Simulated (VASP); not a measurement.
# Co (P6_3/mmc) in VASP: further runs

Runs on Co. Level: PBE. Tasks: single point.

All numbers are computed with VASP 6.6.1; they aren't measurements. Logs are shortened: lines on timing, memory, paths and dates and some standing lists are left out, and cuts for length are marked.

## 1. The cell of the first run

Symmetry: P6_3/mmc, No. 194, hexagonal system. Conventional cell: a = 2.458 Å, b = 2.458 Å, c = 3.961 Å, α = 90.00°, β = 90.00°, γ = 120.00°. Within 3.2 Å of Co (site symmetry -6m2) lie 12 Co at 2.44 to 2.46 Å.

## 2. Single point, PBE

Input file INCAR:

```
SYSTEM = Co
PREC = Accurate ; ENCUT = 520
EDIFF = 1E-7 ; ISMEAR = 0
SIGMA = 0.01 ; LREAL = .False.
LASPH = .True. ; NELM = 100
ALGO = Normal ; ISIF = 2
LWAVE = .False. ; LCHARG = .False.
GGA = PE ; NBANDS = 16
```

Input file KPOINTS:

```
regular mesh
0
Gamma
  15 15 8
  0 0 0
```

Input file POSCAR:

```
Co
1.0
    2.4583936733      0.0000000000      0.0000000000
   -1.2291968366      2.1290313736      0.0000000000
    0.0000000000      0.0000000000      3.9606917934
Co
2
Direct
    0.3333333333      0.6666666667      0.2500000000
    0.6666666667      0.3333333333      0.7500000000
```

Potentials or basis: VASP PAW PBE potentials, release 64 (Co).

Launch:

```sh
cat potpaw_PBE.64/Co/POTCAR > POTCAR
mpirun -np 1 vasp_std > vasp.out
```

OUTCAR:

```text
SYSTEM = Co
   PREC = Accurate
   ENCUT = 520
   EDIFF = 1E-7
   ISMEAR = 0
   LREAL = .False.
   LASPH = .True.
   NELM = 100
   ISIF = 2
   GGA = PE

 ion  position               nearest neighbor table
   1  0.333  0.667  0.250-   2 2.44   2 2.44   2 2.44   2 2.44   2 2.44   2 2.44
   2  0.667  0.333  0.750-   1 2.44   1 2.44   1 2.44   1 2.44   1 2.44   1 2.44

  LATTYP: Found a hexagonal cell.
 ALAT       =     2.4583936733
 C/A-ratio  =     1.6110893208

  Lattice vectors:

 A1 = (   2.4583936733,   0.0000000000,   0.0000000000)
 A2 = (  -1.2291968366,   2.1290313736,   0.0000000000)
 A3 = (   0.0000000000,   0.0000000000,   3.9606917934)

Analysis of symmetry for initial positions (statically):
=====================================================================
 Subroutine PRICEL returns:
 Original cell was already a primitive cell.

 Routine SETGRP: Setting up the symmetry group for a
 hexagonal supercell.

 Subroutine GETGRP returns: Found 24 space group operations
 (whereof 12 operations were pure point group operations)
 out of a pool of 24 trial point group operations.

The static configuration has the point symmetry D_3d.
 The point group associated with its full space group is D_6h.

Analysis of symmetry for dynamics (positions and initial velocities):
=====================================================================
 Subroutine PRICEL returns:
 Original cell was already a primitive cell.

 Routine SETGRP: Setting up the symmetry group for a
 hexagonal supercell.

 Subroutine GETGRP returns: Found 24 space group operations
 (whereof 12 operations were pure point group operations)
 out of a pool of 24 trial point group operations.

The dynamic configuration has the point symmetry D_3d.
 The point group associated with its full space group is D_6h.

 Subroutine INISYM returns: Found 24 space group operations
 (whereof 12 operations are pure point group operations),
 and found     1 'primitive' translations

----------------------------------------------------------------------------------------

                                     Primitive cell

  volume of cell :      20.7302

  direct lattice vectors                    reciprocal lattice vectors
     2.458393673  0.000000000  0.000000000     0.406769677  0.234848582  0.000000000
    -1.229196837  2.129031374  0.000000000     0.000000000  0.469697165  0.000000000
     0.000000000  0.000000000  3.960691793     0.000000000  0.000000000  0.252481145

  length of vectors
     2.458393673  2.458393673  3.960691793     0.469697165  0.469697165  0.252481145

[... 75 lines left out ...]
   LNONCOLLINEAR =      F non collinear calculations
   LSORBIT =      F    spin-orbit coupling
   LASPH  =      T    aspherical Exc in radial PAW
   ENCUT  =  520.0 eV  38.22 Ry    6.18 a.u.   4.57  4.57  7.36*2*pi/ulx,y,z
   NELM   =    100;   NELMIN=  2; NELMDL= -5     # of ELM steps
   EDIFF  = 0.1E-06   stopping-criterion for ELM
   LREAL  =      F    real-space projection
   EDIFFG = 0.1E-05   stopping-criterion for IOM
   NSW    =      0    number of steps for IOM
   IBRION =     -1    ionic relax: 0-MD 1-quasi-New 2-CG
   NFREE  =      0    steps in history (QN), initial steepest desc. (CG)
   ISIF   =      2    stress and relaxation
   ISYM   =      2    0-nonsym 1-usesym 2-fastsym
   POTIM  = 0.5000    time-step for ionic-motion
   TEBEG  =    0.0;   TEEND  =   0.0 temperature during run
   PSTRESS=    0.0 pullay stress
   NELECT =      18.0000    total number of electrons
   NUPDOWN=      -1.0000    fix difference up-down
   EMIN   =  10.00;   EMAX   =-10.00  energy-range for DOS
   EFERMI =   0.00;   METHOD = LEGACY
   ISMEAR =     0;   SIGMA  =   0.01  broadening in eV -4-tet -1-fermi 0-gaus
   EFERMI_NEDOS =   21; number of points for ismear=-14 and -15
   IALGO  =     38    algorithm
   IMIX   =      4    mixing-type and parameters
     AMIX     =   0.40;   BMIX     =  1.00
     AMIX_MAG =   1.60;   BMIX_MAG =  1.00
  volume/ion in A,a.u.               =      10.37        69.95
  Fermi-wavevector in a.u.,A,eV,Ry     =   1.561819  2.951411 33.188418  2.439280
  Thomas-Fermi vector in A             =   2.664829
   LORBIT       =      0    0 simple, 1 ext, 2 COOP (PROOUT), +10 PAW based schemes
   GGA     = PE    functional components
   LHFCALC =     F    Hartree Fock is set to
   AEXX    =    0.0000 exact exchange contribution
   IVDW    =     0    specifies the selected vdW correction
   LEPSILON=     F    determine dielectric tensor
   LRPA    =     F    only Hartree local field effects (RPA)
 non-spin polarized calculation
 Gauss-broadening in eV      SIGMA  =   0.01
  energy-cutoff  :      520.00
  volume of cell :       20.73
 maximum number of plane-waves:       578
   NGX =  9   NGY =  9   NGZ = 15

 number of electron      17.9999974 magnetization

 Free energy of the ion-electron system (eV)
  ---------------------------------------------------
  ext. energy  EPLUGINS =         0.00000000
  ---------------------------------------------------
  free energy    TOTEN  =       -13.63923165 eV

  energy without entropy =      -13.63893738  energy(sigma->0) =      -13.63908452

 E-fermi :  10.8592     XC(G=0): -13.6930

 val. band max:       10.8536512258   @ k =   0.3333   0.3333   0.1250
 cond. band min:      10.8614737738   @ k =   0.2000   0.0667   0.3750
 fundamental gap:      0.0078225480
 Fermi energy:        10.8591691225

 k-point     1 :       0.0000    0.0000    0.0000
  band No.  band energies     occupation
      1       1.7293      2.00000
      2       5.9834      2.00000
      3       8.9453      2.00000
      4       8.9779      2.00000
      5       8.9779      2.00000
      6       9.3425      2.00000
[... 433 lines left out ...]
      3       7.0088      2.00000
      4       7.9495      2.00000
      5       8.5949      2.00000
      6       8.8308      2.00000
[... 8 lines left out ...]
     15      22.8606      0.00000
     16      24.8154      0.00000

 [... further k-points ...]
[... 5 lines left out ...]
  --------------------------------------------------------------------------------------
  -------------------------------------------------------------------------------------
  Total       -0.2345468     -0.2345468     -0.2524774     -0.0000000      0.0000000      0.0000000
  in kB      -18.1273978    -18.1273978    -19.5131997     -0.0000000      0.0000000      0.0000000
  external PRESSURE =     -18.5893318 kB  Pullay stress =       0.0000000 kB

 VOLUME and BASIS-vectors are now :
 -----------------------------------------------------------------------------
  energy-cutoff  :      520.00
  volume of cell :       20.73
      direct lattice vectors                 reciprocal lattice vectors
     2.458393673  0.000000000  0.000000000     0.406769677  0.234848582  0.000000000
    -1.229196837  2.129031374  0.000000000     0.000000000  0.469697165  0.000000000
     0.000000000  0.000000000  3.960691793     0.000000000  0.000000000  0.252481145

 POSITION                                       TOTAL-FORCE (eV/Angst)
 -----------------------------------------------------------------------------------
     -0.00000      1.41935      0.99017        -0.000000     -0.000000      0.000000
      1.22920      0.70968      2.97052         0.000000      0.000000      0.000000
 -----------------------------------------------------------------------------------
    total drift:                               -0.000000     -0.000000     -0.000000

  FREE ENERGIE OF THE ION-ELECTRON SYSTEM (eV)
  ---------------------------------------------------
  free  energy   TOTEN  =       -13.6392316457 eV

  energy  without entropy=      -13.6389373848  energy(sigma->0) =      -13.63908452
```

stdout:

```text
POSCAR found type information on POSCAR Co
 POSCAR found :  1 types and       2 ions
 scaLAPACK will be used
 LDA part: xc-table for (Slater+PW92), standard interpolation
 POSCAR, INCAR and KPOINTS ok, starting setup
 FFT: planning ... GRIDC
 FFT: planning ... GRID_SOFT
 FFT: planning ... GRID
 WAVECAR not read
 entering main loop
```

It took 66 s on 1 thread of Intel Xeon 8259CL, shared host; peak memory 0.15 GiB.

Results:

| Property | Result |
| --- | --- |
| Free energy | -13.6392 eV |
| Pressure | -1.9 GPa |
| Band gap on the k mesh | zero (band 9 reaches 11.21 eV, above the bottom of band 10 at 9.66 eV) |

Levels at points of the mesh, in eV from the Fermi level:
| k point | band 5 | band 6 | band 7 | band 8 | band 9 | band 10 | band 11 | band 12 | band 13 | band 14 |
| --- | --- | --- | --- | --- | --- | --- | --- | --- | --- | --- |
| (0.00, 0.00, 0.00) | -1.88 | -1.52 | -1.52 | -1.16 | -1.16 | -0.04 | 0.09 | 0.09 | 7.30 | 22.24 |
| (0.00, 0.00, 0.50) | -1.96 | -1.96 | -1.96 | -1.96 | -0.25 | -0.25 | -0.25 | -0.25 | 15.87 | 15.87 |

Caveat: the run has no spin polarisation.

## 3. Single point, PBE

Input file INCAR:

```
PREC = Accurate
ENCUT = 520
EDIFF = 1E-7
ISMEAR = 0
SIGMA = 0.03
LREAL = F
LASPH = T
NELM = 100
ALGO = Normal
ISIF = 2
LWAVE = F
LCHARG = T
GGA = PE
LELF = T
LVHAR = T
NBANDS = 16
```

Input file KPOINTS:

```
regular mesh
0
Gamma
  15 15 8
```

POSCAR is that of step 2.

Potentials or basis: VASP PAW PBE potentials, release 64 (Co).

Launch:

```sh
cat potpaw_PBE.64/Co/POTCAR > POTCAR
mpirun -np 1 vasp_std > vasp.out
```

Wall time 76 s (1 thread of Intel Xeon 8259CL, shared host); peak memory 0.16 GiB.

It converged, with:

* Free energy: -13.6404 eV
* Pressure: -1.9 GPa
* Band gap on the k mesh: zero (band 9 reaches 11.21 eV, above the bottom of band 10 at 9.67 eV)

Stress tensor (GPa, compression positive):
```
-1.83  0.00  0.00
 0.00 -1.83  0.00
 0.00  0.00 -1.94
```

Levels at points of the mesh, in eV from the Fermi level:
```csv
k point,band 5,band 6,band 7,band 8,band 9,band 10,band 11,band 12,band 13,band 14
"(0.00, 0.00, 0.00)",-1.89,-1.52,-1.52,-1.16,-1.16,-0.04,0.09,0.09,7.29,22.24
"(0.00, 0.00, 0.50)",-1.96,-1.96,-1.96,-1.96,-0.25,-0.25,-0.25,-0.25,15.87,15.87
```

Caveat: the run has no spin polarisation. Spin polarisation is off, so any magnetic state and its effect on volume and gap are missing.

[end of part 1 of 2]
